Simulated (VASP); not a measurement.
# Tm3BF (P1) in VASP: single point with PBE

Aim: the single point of Tm3BF with PBE.

Program: VASP 6.6.1. These are calculated values, not measurements. Logs are shortened: lines on timing, memory, paths and dates and some standing lists are left out, and cuts for length are marked.

## Step 1: The cell of the first run

The typed cell holds 10 atoms: a = 4.985 Å, b = 4.983 Å, c = 9.905 Å, α = 90.00°, β = 90.00°, γ = 90.01°.

## Step 2: Single point, PBE

Input file INCAR:

```
SYSTEM = Tm3BF
PREC = Accurate
ENCUT = 600
EDIFF = 1E-6
ISMEAR = 0
SIGMA = 0.1
LREAL = .False.
LASPH = .True.
NELM = 200
ALGO = Normal
ISIF = 2
LWAVE = .False.
LCHARG = .False.
GGA = PE
NBANDS = 48
GGA_COMPAT = .False.
LMAXMIX = 6
```

Input file KPOINTS:

```
Automatic mesh
0
Gamma
  4 4 2
  0 0 0
```

Input file POSCAR:

```
Tm3BF
1.0
    0.0449939538      4.9845908668     -0.0032722833
   -4.9826351264      0.0438286603      0.0024130219
    0.0056564919      0.0058406616      9.9046970449
Tm B F
6 2 2
Direct
    0.9514241882      0.4493038797      0.2617592366
    0.9515638589      0.4490288877      0.7377326270
    0.4489530896      0.9512633046      0.2377656302
    0.4492818708      0.9511391367      0.7617617487
    0.4520025410      0.4566437863      0.9998850556
    0.4581082347      0.4517947870      0.4998885941
    0.4494260765      0.4491111916      0.2499005435
    0.4491362446      0.4496805541      0.7498767082
    0.9386777383      0.4514115819      0.5006153489
    0.4514261574      0.9406228907      0.0008145076
```

Potentials or basis: VASP PAW PBE potentials, release 64 (Tm_3, B, F), 4f in core.

Started as:

```sh
$ cat potpaw_PBE.64/Tm_3/POTCAR potpaw_PBE.64/B/POTCAR potpaw_PBE.64/F/POTCAR > POTCAR
$ mpirun -np 1 vasp_std > vasp.out
```

OUTCAR:

```text
SYSTEM = Tm3BF
   PREC = Accurate
   ENCUT = 600
   EDIFF = 1E-6
   ISMEAR = 0
   LREAL = .False.
   LASPH = .True.
   NELM = 200
   ISIF = 2
   GGA = PE

 ion  position               nearest neighbor table
   1  0.951  0.449  0.262-   9 2.37   7 2.49   7 2.51   6 3.41   6 3.46   3 3.52   3 3.53   3 3.53
                             3 3.55   5 3.60   5 3.60
   2  0.952  0.449  0.738-   9 2.35   8 2.48   8 2.51   6 3.41   6 3.45   4 3.52   4 3.53   4 3.53
                             4 3.55   5 3.60   5 3.60
   3  0.449  0.951  0.238-  10 2.35   7 2.48   7 2.51   5 3.41   5 3.45   1 3.52   1 3.53   1 3.53
                             1 3.55   6 3.60   6 3.60
   4  0.449  0.951  0.762-  10 2.37   8 2.49   8 2.50   5 3.41   5 3.45   2 3.52   2 3.53   2 3.53
                             2 3.55   6 3.59   6 3.60
   5  0.452  0.457  1.000-  10 2.41   8 2.48   7 2.48  10 2.57   3 3.41   4 3.41   3 3.45   4 3.45
                             1 3.60   2 3.60   1 3.60   2 3.60
   6  0.458  0.452  0.500-   9 2.40   7 2.48   8 2.48   9 2.59   2 3.41   1 3.41   2 3.45   1 3.46
                             4 3.59   3 3.60   4 3.60   3 3.60
   7  0.449  0.449  0.250-   6 2.48   5 2.48   3 2.48   1 2.49   3 2.51   1 2.51
   8  0.449  0.450  0.750-   6 2.48   5 2.48   2 2.48   4 2.49   4 2.50   2 2.51
   9  0.939  0.451  0.501-   2 2.35   1 2.37   6 2.40   6 2.59
  10  0.451  0.941  0.001-   3 2.35   4 2.37   5 2.41   5 2.57

  LATTYP: Found a triclinic cell.
 ALAT       =     4.9828284716
 B/A-ratio  =     1.4146557596
 C/A-ratio  =     1.9877666748
 COS(alpha) =     0.0000141058
 COS(beta)  =     0.0000816153
 COS(gamma) =     0.7070488433

  Lattice vectors:

 A1 = (   4.9826351264,  -0.0438286603,  -0.0024130219)
 A2 = (   5.0276290802,   4.9407622065,  -0.0056853052)
 A3 = (   0.0056564919,   0.0058406616,   9.9046970449)

Analysis of symmetry for initial positions (statically):
=====================================================================
 Subroutine PRICEL returns:
 Original cell was already a primitive cell.

 Routine SETGRP: Setting up the symmetry group for a
 triclinic supercell.

 Subroutine GETGRP returns: Found  1 space group operations
 (whereof  1 operations were pure point group operations)
 out of a pool of  2 trial point group operations.

The static configuration has the point symmetry C_1 .

Analysis of symmetry for dynamics (positions and initial velocities):
=====================================================================
 Subroutine PRICEL returns:
 Original cell was already a primitive cell.
[... 128 lines left out ...]
   TEBEG  =    0.0;   TEEND  =   0.0 temperature during run
   PSTRESS=    0.0 pullay stress
   NELECT =      74.0000    total number of electrons
   NUPDOWN=      -1.0000    fix difference up-down
   EMIN   =  10.00;   EMAX   =-10.00  energy-range for DOS
   EFERMI =   0.00;   METHOD = LEGACY
   ISMEAR =     0;   SIGMA  =   0.10  broadening in eV -4-tet -1-fermi 0-gaus
   EFERMI_NEDOS =   21; number of points for ismear=-14 and -15
   IALGO  =     38    algorithm
   IMIX   =      4    mixing-type and parameters
     AMIX     =   0.40;   BMIX     =  1.00
     AMIX_MAG =   1.60;   BMIX_MAG =  1.00
  volume/ion in A,a.u.               =      24.60       166.02
  Fermi-wavevector in a.u.,A,eV,Ry     =   1.096892  2.072825 16.370151  1.203172
  Thomas-Fermi vector in A             =   2.233242
   LORBIT       =      0    0 simple, 1 ext, 2 COOP (PROOUT), +10 PAW based schemes
   GGA     = PE    functional components
   LHFCALC =     F    Hartree Fock is set to
   AEXX    =    0.0000 exact exchange contribution
   IVDW    =     0    specifies the selected vdW correction
   LEPSILON=     F    determine dielectric tensor
   LRPA    =     F    only Hartree local field effects (RPA)
 non-spin polarized calculation
 Gauss-broadening in eV      SIGMA  =   0.10
  energy-cutoff  :      600.00
  volume of cell :      246.02
 maximum number of plane-waves:      8244
   NGX = 19   NGY = 19   NGZ = 39

 number of electron      74.0000001 magnetization

 Free energy of the ion-electron system (eV)
  ---------------------------------------------------
  ext. energy  EPLUGINS =         0.00000000
  ---------------------------------------------------
  free energy    TOTEN  =       -52.31537678 eV

  energy without entropy =      -52.27535707  energy(sigma->0) =      -52.29536692

 E-fermi :   2.4006     XC(G=0):  -9.1877

 val. band max:        2.3830457172   @ k =   0.2500   0.0000   0.5000
 cond. band min:       2.4067652281   @ k =   0.5000   0.0000   0.0000
 fundamental gap:      0.0237195109
 Fermi energy:         2.4005519019

 k-point     1 :       0.0000    0.0000    0.0000
  band No.  band energies     occupation
      1     -24.2360      2.00000
      2     -24.2027      2.00000
      3     -23.5303      2.00000
      4     -23.5231      2.00000
      5     -23.4685      2.00000
      6     -23.3685      2.00000
[... 1009 lines left out ...]
     47       4.4495      0.00000
     48       4.4534      0.00000

------------------------ aborting loop because EDIFF is reached ----------------------------------------

  FORCE on cell =-STRESS in cart. coord.  units (eV):
  Direction    XX          YY          ZZ          XY          YZ          ZX
  --------------------------------------------------------------------------------------
  -------------------------------------------------------------------------------------
  Total        0.5236945      0.5171675      0.9432831     -0.0000650      0.0020166      0.0050215
  in kB        3.4105466      3.3680401      6.1431071     -0.0004233      0.0131331      0.0327023
  external PRESSURE =       4.3072313 kB  Pullay stress =       0.0000000 kB

 VOLUME and BASIS-vectors are now :
 -----------------------------------------------------------------------------
  energy-cutoff  :      600.00
  volume of cell :      246.02
      direct lattice vectors                 reciprocal lattice vectors
     0.044993954  4.984590867 -0.003272283     0.001764496  0.200602265 -0.000119300
    -4.982635126  0.043828660  0.002413022    -0.200681026  0.001811544  0.000113539
     0.005656492  0.005840662  9.904697045     0.000049474  0.000065833  0.100962133

 POSITION                                       TOTAL-FORCE (eV/Angst)
 -----------------------------------------------------------------------------------
     -2.19443      4.76368      2.59062         0.001043     -0.003955     -0.022347
     -2.19036      4.76715      7.30499        -0.004626     -0.014595      0.048857
     -4.71825      2.28093      2.35582         0.015955      0.003123      0.047005
     -4.71466      2.28562      7.54584        -0.001021     -0.001545     -0.019812
     -2.24930      2.27890      9.90318         0.035101      0.000542      0.005829
     -2.22769      2.30620      4.95084        -0.000420     -0.045437      0.003580
     -2.21612      2.26135      2.47480        -0.018564      0.002138      0.004231
     -2.21614      2.26285      7.42692         0.003874      0.015935      0.006507
     -2.20415      4.70163      4.95646         0.004624      0.046449     -0.033347
     -4.66646      2.29141      0.00886        -0.035966     -0.002655     -0.040503
 -----------------------------------------------------------------------------------
    total drift:                                0.000695     -0.000467     -0.000011

  FREE ENERGIE OF THE ION-ELECTRON SYSTEM (eV)
  ---------------------------------------------------
  free  energy   TOTEN  =       -52.3153767795 eV

  energy  without entropy=      -52.2753570680  energy(sigma->0) =      -52.29536692
```

OSZICAR:

```text
N       E                     dE             d eps       ncg     rms          rms(c)
DAV:   1     0.832495203967E+03    0.83250E+03   -0.32640E+04  1928   0.162E+03
DAV:   2     0.118092745563E+03   -0.71440E+03   -0.69659E+03  2120   0.602E+02
DAV:   3    -0.455185714922E+02   -0.16361E+03   -0.15664E+03  3304   0.171E+02
DAV:   4    -0.629501895110E+02   -0.17432E+02   -0.17045E+02  3136   0.569E+01
DAV:   5    -0.633064877046E+02   -0.35630E+00   -0.35284E+00  3144   0.103E+01    0.543E+01
DAV:   6    -0.522107841185E+02    0.11096E+02   -0.55214E+01  2568   0.207E+01    0.328E+01
DAV:   7    -0.523085687087E+02   -0.97785E-01   -0.24582E+00  2784   0.719E+00    0.133E+01
DAV:   8    -0.523208483756E+02   -0.12280E-01   -0.19549E-01  2656   0.217E+00    0.132E+00
DAV:   9    -0.523155740449E+02    0.52743E-02   -0.43317E-02  2760   0.839E-01    0.550E-01
DAV:  10    -0.523153186658E+02    0.25538E-03   -0.34836E-03  2672   0.288E-01    0.238E-01
DAV:  11    -0.523153604624E+02   -0.41797E-04   -0.68638E-04  2752   0.122E-01    0.375E-02
DAV:  12    -0.523153731975E+02   -0.12735E-04   -0.88576E-05  2864   0.489E-02    0.238E-02
DAV:  13    -0.523153759535E+02   -0.27560E-05   -0.31172E-05  2736   0.241E-02    0.111E-02
DAV:  14    -0.523153767948E+02   -0.84127E-06   -0.11013E-05  2272   0.143E-02    0.576E-03
DAV:  15    -0.523153767795E+02    0.15294E-07   -0.12244E-06  1424   0.774E-03
   1 F= -.52315377E+02 E0= -.52295367E+02  d E =-.400197E-01
```

Wall time 3.3 min (1 thread of Intel Xeon 6975P-C (Granite Rapids), shared host); peak memory 0.49 GiB.

Results:

```yaml
Free_energy: -52.3154 eV
Pressure: 0.4 GPa
Largest_force: 0.057 eV/Å
Band_gap_on_the_k_mesh: zero (bands 37 and 38 overlap by 0.64 eV)
```

Forces on the atoms (eV/Å):
```
Tm   0.001 -0.004 -0.022
Tm  -0.005 -0.015  0.049
Tm   0.016  0.003  0.047
Tm  -0.001 -0.002 -0.020
Tm   0.035  0.001  0.006
Tm   0.000 -0.045  0.004
B   -0.019  0.002  0.004
B    0.004  0.016  0.007
F    0.005  0.046 -0.033
F   -0.036 -0.003 -0.041
```

Levels at points of the mesh, in eV from the Fermi level:
```
           k point  band 33  band 34  band 35  band 36  band 37  band 38  band 39  band 40  band 41  band 42
(0.00, 0.00, 0.00)    -0.70    -0.60    -0.32    -0.31    -0.25    -0.22     0.18     0.26     0.27     0.28
(0.50, 0.00, 0.00)    -0.85    -0.66    -0.62    -0.40    -0.06    -0.04     0.01     0.38     0.47     1.36
(0.00, 0.50, 0.00)    -0.85    -0.66    -0.62    -0.40    -0.06    -0.04     0.01     0.38     0.47     1.35
(0.50, 0.50, 0.00)    -3.05    -1.23    -0.11    -0.03     0.42     0.42     0.79     1.03     1.25     1.25
(0.00, 0.00, 0.50)    -0.59    -0.59    -0.52    -0.52    -0.05    -0.05     0.09     0.10     0.52     0.52
(0.50, 0.00, 0.50)    -1.16    -1.03    -0.49    -0.49    -0.39     0.35     0.43     0.46     0.57     1.02
(0.00, 0.50, 0.50)    -1.16    -1.03    -0.49    -0.49    -0.39     0.35     0.44     0.46     0.57     1.02
(0.50, 0.50, 0.50)    -2.06    -2.06    -0.08    -0.08     0.39     0.39     0.94     0.94     1.53     1.53
```

Caveat: spin-orbit coupling is left out, which moves the levels of the heavy elements; the 4f electrons are frozen in the core, so they carry no moment and show no levels; the run has no spin polarisation. Spin polarisation is off, so any magnetic state and its effect on volume and gap are missing.
